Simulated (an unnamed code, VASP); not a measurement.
# One calculation of HgTe, two programs

Contents of POSCAR:

```
HgTe
1.0
    0.0000000000      3.3878326229      3.1407052053
    3.3878326229      0.0000000000      3.1407052053
    3.3878326229      3.3878326229      0.0000000000
Hg Te
1 1
Direct
    0.0000000000      0.0000000000      0.0000000000
    0.2500000000      0.2500000000      0.2500000000
```

Contents of INCAR.step1:

```
SYSTEM = HgTe
PREC     = Accurate       ! precision mode
ENCUT    = 520            ! plane-wave cutoff, eV
EDIFF    = 1E-5           ! SCF threshold, eV
ISMEAR   = -1             ! smearing method
SIGMA    = 0.02           ! smearing width, eV
LREAL    = .FALSE.        ! projectors in reciprocal space
LASPH    = .TRUE.         ! aspherical terms in the spheres
NELM     = 100            ! most SCF steps
ALGO     = Normal         ! electronic algorithm
ISIF     = 2              ! what is computed and relaxed
LWAVE    = .TRUE.         ! write WAVECAR
LCHARG   = .FALSE.        ! write CHGCAR
GGA      = PE             ! functional
NBANDS   = 16             ! bands
```

The input INCAR.step2:

```
SYSTEM = HgTe
PREC     = Accurate       ! precision mode
ENCUT    = 520            ! plane-wave cutoff, eV
EDIFF    = 1E-6           ! SCF threshold, eV
ISMEAR   = -1             ! smearing method
SIGMA    = 0.02           ! smearing width, eV
LREAL    = .FALSE.        ! projectors in reciprocal space
LASPH    = .TRUE.         ! aspherical terms in the spheres
NELM     = 100            ! most SCF steps
ALGO     = Normal         ! electronic algorithm
ISIF     = 2              ! what is computed and relaxed
LWAVE    = .FALSE.        ! write WAVECAR
LCHARG   = .FALSE.        ! write CHGCAR
GGA      = PE             ! functional
LHFCALC  = .TRUE.         ! exact exchange
HFSCREEN = 0.2079         ! screening, 1/A
PRECFOCK = Normal       
ISTART   = 1            
NBANDS   = 16             ! bands
```

File KPOINTS:

```
regular mesh
0
G
  4 4 4
  0 0 0
```

Input for the unnamed code:

```yaml
crystal:
  lattice:
    - [0.0, 3.3878326229, 3.1407052053]
    - [3.3878326229, 0.0, 3.1407052053]
    - [3.3878326229, 3.3878326229, 0.0]
  atoms:
    - { symbol: Hg, position: [0.0, 0.0, 0.0] }
    - { symbol: Te, position: [0.25, 0.25, 0.25] }
kpoints:
  mp_grid: { grid: [4, 4, 4] }
  band_path:
    path:
      - [0.0, 0.0, 0.0]
      - [-0.5, -0.5, 0.0]
      - [-0.375, -0.375, 0.25]
      - [-0.375, 0.0, 0.375]
      - [0.0, 0.0, 0.5]
      - [-0.5, -0.25, 0.25]
      - [-0.035319, 0.0, -0.035319]
    npoints: 1
hamiltonian:
  xc: hse06
scf:
  occupations: { method: fermi_dirac, width: 0.02 }
  n_extra_bands: 4
output:
  forces: true
  stress: true
  eigenvalues: true
```

Change from the starting cell: epitaxial_xy strain +3.0%.

Alike in both runs: task single point; functional HSE06; k mesh 4 × 4 × 4; occupations fermi-dirac, width 0.02 eV; no spin polarisation.

```csv
,VASP,unnamed code
version,VASP 6.6.1,unnamed code
potentials or method,"VASP PAW PBE potentials, release 64 (Hg, Te)","plane waves, PAW"
plane-wave cutoff (eV),520,420
valence electrons in the cell,18,36
```

```csv
,VASP,unnamed code,unnamed code less VASP
pressure (GPa),-0.5,-0.4,+0.08
"traceless stress, the component that is largest in VASP (GPa)",0.71,0.70,-0.006
```

VASP's potentials hold 18 valence electrons a cell and the unnamed code's 36, so a difference there can come from the potentials and not from the codes. The unnamed code's warnings: stress exchange threshold loose, stress scf threshold loose.

Spin-orbit coupling is off throughout.

Time and hardware:

|  | unnamed code | VASP |
| --- | --- | --- |
| wall time | 29 s | not given |
| run on | 2 threads | 1 core |
| processor | AMD EPYC 7R13 (Zen 3) | Intel Xeon Platinum 8488C (Sapphire Rapids) |
| GPUs | 1 NVIDIA H100 GPU | none |
| launch command | not recorded | `mpirun -np 1 vasp_std > vasp.out` |

Each time is that of a single run on a shared host, so it is rough. A run may also have computed things that aren't shown. The unnamed code was a development build.
